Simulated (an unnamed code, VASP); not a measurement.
One calculation of PbI2, two programs

Contents of INCAR:

```
  PREC = Accurate
  ENCUT = 500
  EDIFF = 1E-6
  ISMEAR = 0
  SIGMA = 0.01
  LREAL = F
  LASPH = T
  NELM = 120
  ALGO = Normal
  ISIF = 2
  LWAVE = F
  LCHARG = F
  GGA = PE
  NBANDS = 21
  GGA_COMPAT = F
```

The input KPOINTS:

```
Automatic mesh
0
Gamma
  4 4 3
```

Contents of POSCAR:

```
PbI2
1.0
    4.5550000000      0.0000000000      0.0000000000
   -2.2775000000      3.9447460000      0.0000000000
    0.0000000000      0.0000000000      6.9770000000
Pb I
1 2
Direct
    0.0000000000      0.0000000000      0.0000000000
    0.3269957897      0.6539915793      0.2650000000
    0.6666666667      0.3333333333      0.7350000000
```

Input for the unnamed code:

```yaml
crystal:
  lattice:
    - [4.555, 0.0, 0.0]
    - [-2.2775, 3.944746, 0.0]
    - [0.0, 0.0, 6.977]
  atoms:
    - { symbol: Pb, position: [0.0, 0.0, 0.0] }
    - { symbol: I, position: [0.32699578967399506, 0.6539915793479901, 0.265] }
    - { symbol: I, position: [0.6666666666666666, 0.3333333333333333, 0.735] }
basis:
  ecutwfc: 462.593566181796
kpoints:
  mp_grid:
    grid: [4, 4, 3]
hamiltonian:
  xc: pbe
scf:
  occupations:
    method: fixed
output:
  forces: true
```

Alike in both runs: task single point; functional PBE; k mesh 4 × 4 × 3; no spin polarisation.

|  | VASP | unnamed code |
| --- | --- | --- |
| version | VASP 6.6.1 | unnamed code |
| potentials or method | VASP PAW PBE potentials, release 64 (Pb_d, I), cutoff 500 eV | plane waves, PAW |
| occupations | gaussian, width 0.01 eV | fixed |
| valence electrons in the cell | 28 | 48 |

|  | VASP | unnamed code | unnamed code less VASP |
| --- | --- | --- | --- |
| rms of the force components (eV/Å) | 0.095 | 0.095 | +0.0002 |

Atom by atom the forces differ by 0.000 eV/Å (rms over components). VASP's potentials hold 28 valence electrons a cell and the unnamed code's 48, so a difference there can come from the potentials and not from the codes.

Neither program's run includes spin-orbit coupling.
